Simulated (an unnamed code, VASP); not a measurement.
## One calculation of Sn3O4, two programs

```
Sn O
1.0
     7.19130    0.00000    0.00000
     0.00000    5.85391    0.00000
    -0.01252    0.00000    6.10358
Sn O
6 8
Direct
  0.79950 0.49933 0.24148
  0.20050 0.49933 0.25852
  0.20050 0.50067 0.75852
  0.79950 0.50067 0.74148
  0.50000 0.00000 0.00000
  0.50000 0.00000 0.50000
  0.71115 0.28128 0.99128
  0.28885 0.28128 0.50872
  0.28885 0.71872 0.00872
  0.71115 0.71872 0.49128
  0.27110 0.26742 0.00786
  0.72889 0.26742 0.49214
  0.72889 0.73259 0.99214
  0.27110 0.73259 0.50786
```

Alike in both runs: task single point; functional PBE; k mesh 6 × 6 × 6; occupations gaussian, width 0.1 eV; no spin polarisation.

|  | VASP | unnamed code |
| --- | --- | --- |
| version | VASP 6.6.1 | unnamed code |
| potentials or method | VASP PAW PBE potentials, release 64 (Sn_d, O) | scalar-relativistic, plane waves, PAW |
| plane-wave cutoff (eV) | 520 | 420 |
| valence electrons in the cell | 132 | 132 |

The unnamed code gave:

```
gap on the k mesh at the Fermi level (eV)                     : none
pressure (GPa)                                                : -0.3
traceless stress, the component that is largest in VASP (GPa) : 0.06
rms of the force components (eV/Å)                            : 0.046
```

Q: Estimate VASP's values.

A: gap on the k mesh at the Fermi level (eV): none; pressure (GPa): 0.0; traceless stress, the component that is largest in VASP (GPa): 0.06; rms of the force components (eV/Å): 0.036.

Atom by atom the forces differ by 0.029 eV/Å (rms over components). A gap of «none» marks a metal or a gap that the smearing closes.

Cost of the runs:

- unnamed code: 66 s of wall time on 4 threads of an Intel Xeon at 2.5 GHz (Skylake/Cascade Lake), started by `dft run input.yaml --threads 4 --pin off --max-ram 10240MiB --backend cpu --events-out ev --progress --plain --runs-dir out`.

Each time is that of a single run on a host shared with other jobs, which can slow it. A run may also have computed things that aren't shown. The unnamed code was a development build. These times show the scale of the cost.
